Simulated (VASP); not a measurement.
# MgO (Fm-3m) in VASP: further runs

MgO is run at these levels: r2SCAN; tasks: single point.

Program: VASP 6.6.1. These are calculated values, not measurements. Logs are shortened: lines on timing, memory, paths and dates and some standing lists are left out, and cuts for length are marked.

## (1) The cell of the first run

The structure is cubic, space group Fm-3m (No. 225). The conventional cell has a = 3.502 Å, b = 3.502 Å, c = 3.502 Å, α = 90.00°, β = 90.00°, γ = 90.00°. Within 2.3 Å of Mg (site symmetry m-3m) lie 6 O at 1.75 Å. O (site symmetry m-3m) has 6 Mg at 1.75 Å within 2.3 Å.

## (2) Single point, r2SCAN

POSCAR

```
MgO
1.0
    0.0000000000      1.7512019025      1.7512019025
    1.7512019025      0.0000000000      1.7512019025
    1.7512019025      1.7512019025      0.0000000000
Mg O
1 1
Direct
    0.0000000000      0.0000000000      0.0000000000
    0.5000000000      0.5000000000      0.5000000000
```

INCAR.step1

```
ALGO = Normal
EDIFF = 1E-5
ENCUT = 660
GGA = PE
GGA_COMPAT = F
ISMEAR = 0
LASPH = T
LCHARG = F
LREAL = F
LWAVE = T
NBANDS = 11
NELM = 120
PREC = Accurate
SIGMA = 0.02
```

INCAR.step2

```
ALGO = Normal
EDIFF = 1E-6
ENCUT = 660
GGA_COMPAT = F
ISIF = 2
ISMEAR = 0
ISTART = 1
LASPH = T
LCHARG = F
LMIXTAU = T
LREAL = F
LWAVE = F
METAGGA = R2SCAN
NBANDS = 11
NELM = 120
PREC = Accurate
SIGMA = 0.02
```

KPOINTS

```
k-points
0
Gamma
  12 12 12
```

Potentials or basis: VASP PAW PBE potentials, release 64 (Mg, O).

The run is started by

```
$ cat potpaw_PBE.64/Mg/POTCAR potpaw_PBE.64/O/POTCAR > POTCAR
$ cp INCAR.step1 INCAR
$ mpirun -np 1 vasp_std > vasp.out
$ cp INCAR.step2 INCAR
$ mpirun -np 1 vasp_std > vasp.out
```

OUTCAR:

```text
EDIFF = 1E-6
   ENCUT = 660
   ISIF = 2
   ISMEAR = 0
   ISTART = 1
   LASPH = T
   LREAL = F
   METAGGA = R2SCAN
   NELM = 120
   PREC = Accurate

 ion  position               nearest neighbor table
   1  0.000  0.000  0.000-   2 1.75   2 1.75   2 1.75   2 1.75   2 1.75   2 1.75
   2  0.500  0.500  0.500-   1 1.75   1 1.75   1 1.75   1 1.75   1 1.75   1 1.75

  LATTYP: Found a face centered cubic cell.
 ALAT       =     3.5024038050

  Lattice vectors:

 A1 = (   0.0000000000,   1.7512019025,   1.7512019025)
 A2 = (   1.7512019025,   0.0000000000,   1.7512019025)
 A3 = (   1.7512019025,   1.7512019025,   0.0000000000)

Analysis of symmetry for initial positions (statically):
=====================================================================
 Subroutine PRICEL returns:
 Original cell was already a primitive cell.

 Routine SETGRP: Setting up the symmetry group for a
 face centered cubic supercell.

 Subroutine GETGRP returns: Found 48 space group operations
 (whereof 48 operations were pure point group operations)
 out of a pool of 48 trial point group operations.

The static configuration has the point symmetry O_h .

Analysis of symmetry for dynamics (positions and initial velocities):
=====================================================================
 Subroutine PRICEL returns:
 Original cell was already a primitive cell.

 Routine SETGRP: Setting up the symmetry group for a
 face centered cubic supercell.

 Subroutine GETGRP returns: Found 48 space group operations
 (whereof 48 operations were pure point group operations)
 out of a pool of 48 trial point group operations.

The dynamic configuration has the point symmetry O_h .

 Subroutine INISYM returns: Found 48 space group operations
 (whereof 48 operations are pure point group operations),
 and found     1 'primitive' translations

----------------------------------------------------------------------------------------

                                     Primitive cell

  volume of cell :      10.7409

  direct lattice vectors                    reciprocal lattice vectors
     0.000000000  1.751201903  1.751201903    -0.285518191  0.285518191  0.285518191
     1.751201903  0.000000000  1.751201903     0.285518191 -0.285518191  0.285518191
     1.751201903  1.751201903  0.000000000     0.285518191  0.285518191 -0.285518191

  length of vectors
     2.476573481  2.476573481  2.476573481     0.494532014  0.494532014  0.494532014

[... 88 lines left out ...]
   POTIM  = 0.5000    time-step for ionic-motion
   TEBEG  =    0.0;   TEEND  =   0.0 temperature during run
   PSTRESS=    0.0 pullay stress
   NELECT =       8.0000    total number of electrons
   NUPDOWN=      -1.0000    fix difference up-down
   EMIN   =  10.00;   EMAX   =-10.00  energy-range for DOS
   EFERMI =   0.00;   METHOD = LEGACY
   ISMEAR =     0;   SIGMA  =   0.02  broadening in eV -4-tet -1-fermi 0-gaus
   EFERMI_NEDOS =   21; number of points for ismear=-14 and -15
   IALGO  =     38    algorithm
   IMIX   =      4    mixing-type and parameters
     AMIX     =   0.40;   BMIX     =  1.00
     AMIX_MAG =   1.60;   BMIX_MAG =  1.00
  volume/ion in A,a.u.               =       5.37        36.24
  Fermi-wavevector in a.u.,A,eV,Ry     =   1.483971  2.804298 29.962322  2.202169
  Thomas-Fermi vector in A             =   2.597566
   LORBIT       =      0    0 simple, 1 ext, 2 COOP (PROOUT), +10 PAW based schemes
   METAGGA = R2SCAN    functional components
   LHFCALC =     F    Hartree Fock is set to
   AEXX    =    0.0000 exact exchange contribution
   IVDW    =     0    specifies the selected vdW correction
   LEPSILON=     F    determine dielectric tensor
   LRPA    =     F    only Hartree local field effects (RPA)
 non-spin polarized calculation
 Gauss-broadening in eV      SIGMA  =   0.02
  energy-cutoff  :      660.00
  volume of cell :       10.74
 maximum number of plane-waves:       432
 NGX is ok and might be reduce to    24

 number of electron       8.0000001 magnetization

 Free energy of the ion-electron system (eV)
  ---------------------------------------------------
  ext. energy  EPLUGINS =         0.00000000
  ---------------------------------------------------
  free energy    TOTEN  =       -11.84179742 eV

  energy without entropy =      -11.84179742  energy(sigma->0) =      -11.84179742

 E-fermi :   8.5557     XC(G=0): -14.7586

 val. band max:        8.3737830208   @ k =   0.0000   0.0000   0.0000
 cond. band min:      18.3824211906   @ k =   0.5000   0.5000   0.0000
 fundamental gap:     10.0086381698
 Fermi energy:         8.5556571594

 k-point     1 :       0.0000    0.0000    0.0000
  band No.  band energies     occupation
      1     -13.6563      2.00000
      2       8.3738      2.00000
      3       8.3738      2.00000
      4       8.3738      2.00000
      5      21.8243      0.00000
      6      28.2240      0.00000
      7      28.2240      0.00000
      8      28.2241      0.00000
      9      34.2662      0.00000
     10      36.8117      0.00000
     11      36.8117      0.00000
[... 309 lines left out ...]
 k-point    24 :      -0.4167    0.1667    0.0000
  band No.  band energies     occupation
      1     -10.2540      2.00000
      2       1.2625      2.00000
      3       5.3409      2.00000
      4       6.5403      2.00000
      5      22.8561      0.00000
      6      27.5399      0.00000
      7      31.9404      0.00000
      8      33.8628      0.00000
      9      39.0852      0.00000
     10      39.6429      0.00000
     11      45.5447      0.00000

 [... further k-points ...]

------------------------ aborting loop because EDIFF is reached ----------------------------------------

  FORCE on cell =-STRESS in cart. coord.  units (eV):
  Direction    XX          YY          ZZ          XY          YZ          ZX
  --------------------------------------------------------------------------------------
  -------------------------------------------------------------------------------------
  Total       19.2387110     19.2387110     19.2387110      0.0000000      0.0000000      0.0000000
  in kB     2869.7753239   2869.7753239   2869.7753239      0.0000000      0.0000000      0.0000000
  external PRESSURE =    2869.7753239 kB  Pullay stress =       0.0000000 kB

 VOLUME and BASIS-vectors are now :
 -----------------------------------------------------------------------------
  energy-cutoff  :      660.00
  volume of cell :       10.74
      direct lattice vectors                 reciprocal lattice vectors
     0.000000000  1.751201903  1.751201903    -0.285518191  0.285518191  0.285518191
     1.751201903  0.000000000  1.751201903     0.285518191 -0.285518191  0.285518191
     1.751201903  1.751201903  0.000000000     0.285518191  0.285518191 -0.285518191

 POSITION                                       TOTAL-FORCE (eV/Angst)
 -----------------------------------------------------------------------------------
      0.00000      0.00000      0.00000         0.000000     -0.000000      0.000000
      1.75120      1.75120      1.75120        -0.000000      0.000000     -0.000000
 -----------------------------------------------------------------------------------
    total drift:                               -0.000000     -0.000000      0.000000

  FREE ENERGIE OF THE ION-ELECTRON SYSTEM (eV)
  ---------------------------------------------------
  free  energy   TOTEN  =       -11.8417974229 eV

  energy  without entropy=      -11.8417974229  energy(sigma->0) =      -11.84179742
```

OSZICAR.step1:

```text
N       E                     dE             d eps       ncg     rms          rms(c)
DAV:   1     0.267400247742E+02    0.26740E+02   -0.57601E+03  1736   0.837E+02
DAV:   2    -0.902665809514E+01   -0.35767E+02   -0.35352E+02  1905   0.180E+02
DAV:   3    -0.962273518633E+01   -0.59608E+00   -0.59569E+00  1863   0.196E+01
DAV:   4    -0.962363618028E+01   -0.90099E-03   -0.90098E-03  1818   0.852E-01
DAV:   5    -0.962363763627E+01   -0.14560E-05   -0.14560E-05  1882   0.327E-02    0.911E+00
DAV:   6    -0.736533434810E+01    0.22583E+01   -0.73835E+00  1635   0.186E+01    0.229E+00
DAV:   7    -0.725437915219E+01    0.11096E+00   -0.30734E-01  1782   0.415E+00    0.136E+00
DAV:   8    -0.723093125170E+01    0.23448E-01   -0.15111E-02  1719   0.136E+00    0.109E-01
DAV:   9    -0.723073579782E+01    0.19545E-03   -0.39081E-04  1818   0.134E-01    0.550E-02
DAV:  10    -0.723068546008E+01    0.50338E-04   -0.14308E-04  1755   0.967E-02    0.185E-02
DAV:  11    -0.723068167763E+01    0.37825E-05   -0.96141E-06  1026   0.232E-02
   1 F= -.72306817E+01 E0= -.72306817E+01  d E =-.139979E-26
```

Run time: 58 s. Hardware: 1 thread of Intel Xeon 8481C, shared host; peak memory 0.15 GiB.

Results:

```yaml
Free_energy: -11.8418 eV
Pressure: 287.0 GPa
Band_gap_on_the_k_mesh: 10.01 eV (least direct gap 12.30 eV)
```

Caveat: the cell stands under pressure; the PAW data sets were made with another functional, which shifts forces and pressure a little.

## (3) Single point, r2SCAN

This run uses another cell than the first one, of 5.36 Å³/atom.

POSCAR

```
MgO
1.0
    0.0000000000      1.7497102057      1.7497102057
    1.7497102057      0.0000000000      1.7497102057
    1.7497102057      1.7497102057      0.0000000000
Mg O
1 1
Direct
    0.0000000000      0.0000000000      0.0000000000
    0.5000000000      0.5000000000      0.5000000000
```

INCAR.step1

```
PREC     = Accurate       # precision mode
ENCUT    = 660            # plane-wave cutoff, eV
ISMEAR   = 0              # smearing method
SIGMA    = 0.1            # smearing width, eV
LREAL    = False          # projectors in reciprocal space
LASPH    = True           # aspherical terms in the spheres
NELM     = 120            # most SCF steps
NBANDS   = 11             # bands
GGA      = PE             # functional
ALGO     = Normal         # electronic algorithm
EDIFF    = 1E-5           # SCF threshold, eV
LWAVE    = True           # write WAVECAR
LCHARG   = False          # write CHGCAR
GGA_COMPAT= False
```

INCAR.step2

```
PREC     = Accurate       # precision mode
ENCUT    = 660            # plane-wave cutoff, eV
EDIFF    = 1E-6           # SCF threshold, eV
ISMEAR   = 0              # smearing method
SIGMA    = 0.1            # smearing width, eV
LREAL    = False          # projectors in reciprocal space
LASPH    = True           # aspherical terms in the spheres
NELM     = 120            # most SCF steps
ALGO     = Normal         # electronic algorithm
ISIF     = 2              # what is computed and relaxed
LWAVE    = False          # write WAVECAR
LCHARG   = False          # write CHGCAR
METAGGA  = R2SCAN         # meta-GGA
LMIXTAU  = True         
NBANDS   = 11             # bands
ISTART   = 1            
GGA_COMPAT= False
```

KPOINTS

```
Automatic mesh
0
Gamma
  10 10 10
```

Potentials or basis: VASP PAW PBE potentials, release 64 (Mg, O).

The run is started by

```
$ cat potpaw_PBE.64/Mg/POTCAR potpaw_PBE.64/O/POTCAR > POTCAR
$ cp INCAR.step1 INCAR
$ mpirun -np 1 vasp_std > vasp.out
$ cp INCAR.step2 INCAR
$ mpirun -np 1 vasp_std > vasp.out
```

It took 40 s on 1 thread of Intel Xeon 8481C, shared host; peak memory 0.15 GiB.

The run converged. Its results:

| Quantity | Value |
| --- | --- |
| Free energy | -11.7922 eV |
| Pressure | 289.9 GPa |
| Band gap on the k mesh | 10.00 eV (least direct gap 12.30 eV) |

Levels at points of the mesh, in eV from the valence-band top:
```tsv
k point	band 2	band 3	band 4	band 5	band 6	band 7
(0.00, 0.00, 0.00)	0.00	0.00	0.00	13.50	19.86	19.86
(0.50, 0.00, 0.00)	-7.81	-1.70	-1.70	13.05	21.15	24.10
(0.50, 0.50, 0.00)	-6.82	-2.29	-2.29	10.00	19.03	21.85
```

Caveat: the cell stands under pressure; the PAW data sets were made with another functional, which shifts forces and pressure a little. A k mesh can miss the band edges.
